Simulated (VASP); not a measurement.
# Mn (P6_3/mmc) in VASP: notebook

Runs on Mn. Level: PBE. Tasks: relaxation of cell and atoms, single point.

Everything below comes from runs of VASP 6.6.1. Logs are shortened: lines on timing, memory, paths and dates and some standing lists are left out, and cuts for length are marked.

## (1) The cell of the first run

Symmetry: P6_3/mmc, No. 194, hexagonal system. The conventional cell has a = 2.481 Å, b = 2.481 Å, c = 4.016 Å, α = 90.00°, β = 90.00°, γ = 120.00°. Mn (site symmetry -6m2) has 12 Mn at 2.47 to 2.48 Å within 3.3 Å.

This isn't the form of Mn at room conditions, which is a 58-atom cubic cell.

## (2) Relaxation of cell and atoms, PBE

The input, INCAR:

```
PREC = Accurate
ENCUT = 600
EDIFF = 1E-6
ISMEAR = 0
SIGMA = 0.1
LREAL = F
LASPH = T
NELM = 80
ALGO = Fast
ISIF = 3
LWAVE = F
LCHARG = F
GGA = PE
IBRION = 2
NSW = 80
EDIFFG = -0.01
```

The input, KPOINTS:

```
regular mesh
0
Gamma
  21 21 10
```

The input, POSCAR:

```
Mn
1.0
    2.4812041328      0.0000000000      0.0000000000
   -1.2406020664      2.1487858110      0.0000000000
    0.0000000000      0.0000000000      4.0159614000
Mn
2
Direct
    0.3333333333      0.6666666667      0.2500000000
    0.6666666667      0.3333333333      0.7500000000
```

Potentials or basis: VASP PAW PBE potentials, release 64 (Mn_pv).

Command:

```bash
$ cat potpaw_PBE.64/Mn_pv/POTCAR > POTCAR
$ mpirun -np 1 vasp_std > vasp.out
```

OUTCAR:

```text
PREC = Accurate
   ENCUT = 600
   EDIFF = 1E-6
   ISMEAR = 0
   LREAL = F
   LASPH = T
   NELM = 80
   ISIF = 3
   GGA = PE
   IBRION = 2
   NSW = 80
   EDIFFG = -0.01

 ion  position               nearest neighbor table
   1  0.333  0.667  0.250-   2 2.47   2 2.47   2 2.47   2 2.47   2 2.47   2 2.47
   2  0.667  0.333  0.750-   1 2.47   1 2.47   1 2.47   1 2.47   1 2.47   1 2.47

  LATTYP: Found a hexagonal cell.
 ALAT       =     2.4812041328
 C/A-ratio  =     1.6185534059

  Lattice vectors:

 A1 = (   2.4812041328,   0.0000000000,   0.0000000000)
 A2 = (  -1.2406020664,   2.1487858110,   0.0000000000)
 A3 = (   0.0000000000,   0.0000000000,   4.0159614000)

Analysis of symmetry for initial positions (statically):
=====================================================================
 Subroutine PRICEL returns:
 Original cell was already a primitive cell.

 Routine SETGRP: Setting up the symmetry group for a
 hexagonal supercell.

 Subroutine GETGRP returns: Found 24 space group operations
 (whereof 12 operations were pure point group operations)
 out of a pool of 24 trial point group operations.

The static configuration has the point symmetry D_3d.
 The point group associated with its full space group is D_6h.

Analysis of symmetry for dynamics (positions and initial velocities):
=====================================================================
 Subroutine PRICEL returns:
 Original cell was already a primitive cell.

 Routine SETGRP: Setting up the symmetry group for a
 hexagonal supercell.

 Subroutine GETGRP returns: Found 24 space group operations
 (whereof 12 operations were pure point group operations)
 out of a pool of 24 trial point group operations.

The dynamic configuration has the point symmetry D_3d.
 The point group associated with its full space group is D_6h.

 Subroutine INISYM returns: Found 24 space group operations
 (whereof 12 operations are pure point group operations),
 and found     1 'primitive' translations

----------------------------------------------------------------------------------------

                                     Primitive cell

  volume of cell :      21.4114

  direct lattice vectors                    reciprocal lattice vectors
     2.481204133  0.000000000  0.000000000     0.403030120  0.232689548  0.000000000
    -1.240602066  2.148785811  0.000000000     0.000000000  0.465379097  0.000000000
     0.000000000  0.000000000  4.015961400     0.000000000  0.000000000  0.249006377

  length of vectors
     2.481204133  2.481204133  4.015961400     0.465379097  0.465379097  0.249006377

  position of ions in fractional coordinates (direct lattice)
     0.333333333  0.666666667  0.250000000
     0.666666667  0.333333333  0.750000000

  ion indices of the primitive-cell ions
   primitive index   ion index
                 1           1
                 2           2

----------------------------------------------------------------------------------------

 KPOINTS: regular mesh

Automatic generation of k-mesh.
 Grid dimensions read from file:
 generate k-points for:   21   21   10

 Generating k-lattice:

  Cartesian coordinates                     Fractional coordinates (reciprocal lattice)
     0.019191910  0.011080455  0.000000000     0.047619048 -0.000000000  0.000000000
     0.000000000  0.022160909  0.000000000     0.000000000  0.047619048  0.000000000
     0.000000000  0.000000000  0.024900638     0.000000000  0.000000000  0.100000000

  Length of vectors
     0.022160909  0.022160909  0.024900638

  Shift w.r.t. Gamma in fractional coordinates (k-lattice)
     0.000000000  0.000000000  0.000000000

 Subroutine IBZKPT returns following result:
 ===========================================

 Found    288 irreducible k-points:

 Following reciprocal coordinates:
            Coordinates               Weight
  0.000000  0.000000  0.000000      1.000000
  0.047619 -0.000000  0.000000      6.000000
  0.095238 -0.000000  0.000000      6.000000
  0.142857  0.000000  0.000000      6.000000
  0.190476 -0.000000  0.000000      6.000000
  0.238095  0.000000  0.000000      6.000000
[... 16 lines left out ...]
  0.142857  0.095238  0.000000     12.000000
  0.190476  0.095238  0.000000     12.000000
 [... further k-points ...]
   k-points           NKPTS =    288   k-points in BZ     NKDIM =    288   number of bands    NBANDS=     17
   number of dos      NEDOS =    301   number of ions     NIONS =      2
   total plane-waves  NPLWV =  12800
   dimension x,y,z NGX =    20 NGY =   20 NGZ =   32
   dimension x,y,z NGXF=    40 NGYF=   40 NGZF=   64
   ions per type =               2
   NGX,Y,Z   is equivalent  to a cutoff of  13.40, 13.40, 13.25 a.u.
   NGXF,Y,Z  is equivalent  to a cutoff of  26.80, 26.80, 26.49 a.u.
 SYSTEM =  unknown system
   PREC   = accura    normal or accurate (medium, high low for compatibility)
   ISTART =      0    job   : 0-new  1-cont  2-samecut
   ICHARG =      2    charge: 1-file 2-atom 10-const
   ISPIN  =      1    spin polarized calculation?
   LNONCOLLINEAR =      F non collinear calculations
   LSORBIT =      F    spin-orbit coupling
   LASPH  =      T    aspherical Exc in radial PAW
   ENCUT  =  600.0 eV  44.10 Ry    6.64 a.u.   4.96  4.96  8.02*2*pi/ulx,y,z
   NELM   =     80;   NELMIN=  2; NELMDL= -5     # of ELM steps
   EDIFF  = 0.1E-05   stopping-criterion for ELM
   LREAL  =      F    real-space projection
   EDIFFG = -.1E-01   stopping-criterion for IOM
   NSW    =     80    number of steps for IOM
   IBRION =      2    ionic relax: 0-MD 1-quasi-New 2-CG
   NFREE  =      1    steps in history (QN), initial steepest desc. (CG)
   ISIF   =      3    stress and relaxation
   ISYM   =      2    0-nonsym 1-usesym 2-fastsym
   POTIM  = 0.5000    time-step for ionic-motion
   TEBEG  =    0.0;   TEEND  =   0.0 temperature during run
   PSTRESS=    0.0 pullay stress
   NELECT =      26.0000    total number of electrons
   NUPDOWN=      -1.0000    fix difference up-down
   EMIN   =  10.00;   EMAX   =-10.00  energy-range for DOS
   EFERMI =   0.00;   METHOD = LEGACY
   ISMEAR =     0;   SIGMA  =   0.10  broadening in eV -4-tet -1-fermi 0-gaus
   EFERMI_NEDOS =   21; number of points for ismear=-14 and -15
   IALGO  =     68    algorithm
   IMIX   =      4    mixing-type and parameters
     AMIX     =   0.40;   BMIX     =  1.00
     AMIX_MAG =   1.60;   BMIX_MAG =  1.00
  volume/ion in A,a.u.               =      10.71        72.25
  Fermi-wavevector in a.u.,A,eV,Ry     =   1.746563  3.300525 41.504327  3.050482
  Thomas-Fermi vector in A             =   2.818033
   LORBIT       =      0    0 simple, 1 ext, 2 COOP (PROOUT), +10 PAW based schemes
   GGA     = PE    functional components
   LHFCALC =     F    Hartree Fock is set to
   AEXX    =    0.0000 exact exchange contribution
   IVDW    =     0    specifies the selected vdW correction
   LEPSILON=     F    determine dielectric tensor
   LRPA    =     F    only Hartree local field effects (RPA)
 conjugate gradient relaxation of ions
 non-spin polarized calculation
 RMM-DIIS sequential band-by-band and
 Gauss-broadening in eV      SIGMA  =   0.10
  energy-cutoff  :      600.00
  volume of cell :       21.41
 maximum number of plane-waves:       744
 NGX is ok and might be reduce to    20
   NGX =  9   NGY =  9   NGZ = 17

--------------------------------------- Ionic step        1  -------------------------------------------

 number of electron      26.0000022 magnetization

 Free energy of the ion-electron system (eV)
  ---------------------------------------------------
  ext. energy  EPLUGINS =         0.00000000
  ---------------------------------------------------
  free energy    TOTEN  =       -17.89457746 eV

  energy without entropy =      -17.87961667  energy(sigma->0) =      -17.88709706

------------------------ aborting loop because EDIFF is reached ----------------------------------------

  FORCE on cell =-STRESS in cart. coord.  units (eV):
  Direction    XX          YY          ZZ          XY          YZ          ZX
  --------------------------------------------------------------------------------------
  -------------------------------------------------------------------------------------
  Total       -0.0174214     -0.0174214     -0.0511594      0.0000000      0.0000000     -0.0000000
  in kB       -1.3036125     -1.3036125     -3.8281664      0.0000000      0.0000000     -0.0000000
  external PRESSURE =      -2.1451304 kB  Pullay stress =       0.0000000 kB
[... 57 lines left out ...]
  energy  without entropy=      -17.8796078966  energy(sigma->0) =      -17.88707934

--------------------------------------- Ionic step        3  -------------------------------------------

 number of electron      26.0000022 magnetization

 Free energy of the ion-electron system (eV)
  ---------------------------------------------------
  ext. energy  EPLUGINS =         0.00000000
  ---------------------------------------------------
  free energy    TOTEN  =       -17.89458869 eV

  energy without entropy =      -17.87963375  energy(sigma->0) =      -17.88711122

 E-fermi :  10.4272     XC(G=0): -14.0462

 val. band max:       10.4258476940   @ k =   0.3810  -0.0000   0.2000
 cond. band min:      10.4282846794   @ k =   0.2381   0.0952   0.5000
 fundamental gap:      0.0024369853
 Fermi energy:        10.4271653766

 k-point     1 :       0.0000    0.0000    0.0000
  band No.  band energies     occupation
      1     -37.8483      2.00000
      2     -37.1763      2.00000
      3     -37.1763      2.00000
      4     -37.0703      2.00000
      5     -37.0703      2.00000
      6     -37.0622      2.00000
[... 9 lines left out ...]
     16      11.1751      0.00000
     17      12.0457      0.00000
[... 443 lines left out ...]
      1     -37.7036      2.00000
      2     -37.4453      2.00000
      3     -37.3819      2.00000
      4     -37.2513      2.00000
      5     -37.1351      2.00000
      6     -37.1242      2.00000
[... 9 lines left out ...]
     16      11.2944      0.00000
     17      12.2454      0.00000

 [... further k-points ...]
[... 5 lines left out ...]
  --------------------------------------------------------------------------------------
  -------------------------------------------------------------------------------------
  Total        0.0118290      0.0118290     -0.0126335      0.0000000      0.0000000      0.0000000
  in kB        0.8857651      0.8857651     -0.9460069      0.0000000      0.0000000      0.0000000
  external PRESSURE =       0.2751744 kB  Pullay stress =       0.0000000 kB
[... 17 lines left out ...]
  FREE ENERGIE OF THE ION-ELECTRON SYSTEM (eV)
  ---------------------------------------------------
  free  energy   TOTEN  =       -17.8945886917 eV

  energy  without entropy=      -17.8796337475  energy(sigma->0) =      -17.88711122

 reached required accuracy - stopping structural energy minimisation
```

Wall time 2.9 min (1 thread of Intel Xeon Platinum 8259CL at 2.50GHz (Skylake/Cascade Lake), shared host); peak memory 0.22 GiB.

Results:

```yaml
Free_energy: -17.8946 eV
Relaxed_volume: 10.70 Å³/atom
Relaxed_cell: a = 2.481 Å, b = 2.481 Å, c = 4.014 Å, α = 90.00°, β = 90.00°, γ = 120.00°
Space_group_after_relaxing_to_0.1_Å: P6_3/mmc (No. 194)
Energy_gained_by_relaxing: 0.0 meV/atom
Ionic_steps: 3
Pressure_after_relaxing: 0.0 GPa
Band_gap_on_the_k_mesh: zero (bands 13 and 14 overlap by 2.17 eV)
```

Final structure:
```xyz
2
Lattice="2.4809 0.0000 0.0000 -1.2404 2.1485 0.0000 0.0000 0.0000 4.0143" Properties=species:S:1:pos:R:3 pbc="T T T"
Mn    0.0000    1.4323    1.0036
Mn    1.2404    0.7162    3.0107
```

Levels at points of the mesh, in eV from the Fermi level:
```csv
k point,band 10,band 11,band 12,band 13,band 14,band 15,band 16,band 17
"(0.00, 0.00, 0.00)",-0.95,-0.95,-0.47,-0.47,0.05,0.05,0.75,1.62
"(0.00, 0.00, 0.50)",-1.54,-1.03,-1.03,-1.03,-1.03,1.20,1.20,1.20
```

Caveat: the run has no spin polarisation. Spin polarisation is off, so any magnetic state and its effect on volume and gap are missing.

## (3) Single point, PBE, collinear spin, ferromagnetic start

The input, INCAR:

```
SYSTEM = Mn
ALGO = Fast
EDIFF = 1E-7
ENCUT = 520
GGA = PE
ISIF = 2
ISMEAR = 0
ISPIN = 2
LASPH = .TRUE.
LCHARG = .FALSE.
LMAXMIX = 4
LORBIT = 11
LREAL = .FALSE.
LWAVE = .FALSE.
MAGMOM = 3.31 3.31
NBANDS = 24
NELM = 150
PREC = Accurate
SIGMA = 0.1
```

The input, KPOINTS:

```
k-points
0
G
  18 18 10
  0 0 0
```

POSCAR is that of step 2.

Potentials or basis: VASP PAW PBE potentials, release 64 (Mn_pv).

Command:

```bash
$ cat potpaw_PBE.64/Mn_pv/POTCAR > POTCAR
$ mpirun -np 1 vasp_std > vasp.out
```

Run time: 3.6 min. Hardware: 1 thread of Intel Xeon Platinum 8259CL at 2.50GHz (Skylake/Cascade Lake), shared host; peak memory 0.25 GiB.

It converged, with:

* Free energy: -17.8942 eV
* Pressure: -0.1 GPa
* Band gap on the k mesh: zero (filled and empty bands overlap)
* Net moment: 0.00 μB per cell
* Valence electrons inside the program's atomic spheres: Mn 11.99

Stress tensor (GPa, compression positive):
```
-0.06  0.00  0.00
 0.00 -0.06  0.00
 0.00  0.00 -0.23
```

Levels at points of the mesh, in eV from the Fermi level:
Spin up:
```
           k point  band 11  band 12  band 13  band 14  band 15  band 16
(0.00, 0.00, 0.00)    -0.94    -0.47    -0.47     0.05     0.05     0.74
(0.50, 0.00, 0.00)    -1.15    -0.93    -0.41     1.83     1.97     2.04
(0.00, 0.00, 0.50)    -1.02    -1.02    -1.02    -1.02     1.20     1.20
(0.50, 0.00, 0.50)     0.19     0.19     0.86     0.86     1.96     1.96
```
Spin down:
```tsv
k point	band 11	band 12	band 13	band 14	band 15	band 16
(0.00, 0.00, 0.00)	-0.94	-0.47	-0.47	0.05	0.05	0.74
(0.50, 0.00, 0.00)	-1.15	-0.93	-0.41	1.83	1.97	2.04
(0.00, 0.00, 0.50)	-1.02	-1.02	-1.02	-1.02	1.20	1.20
(0.50, 0.00, 0.50)	0.19	0.19	0.86	0.86	1.96	1.96
```
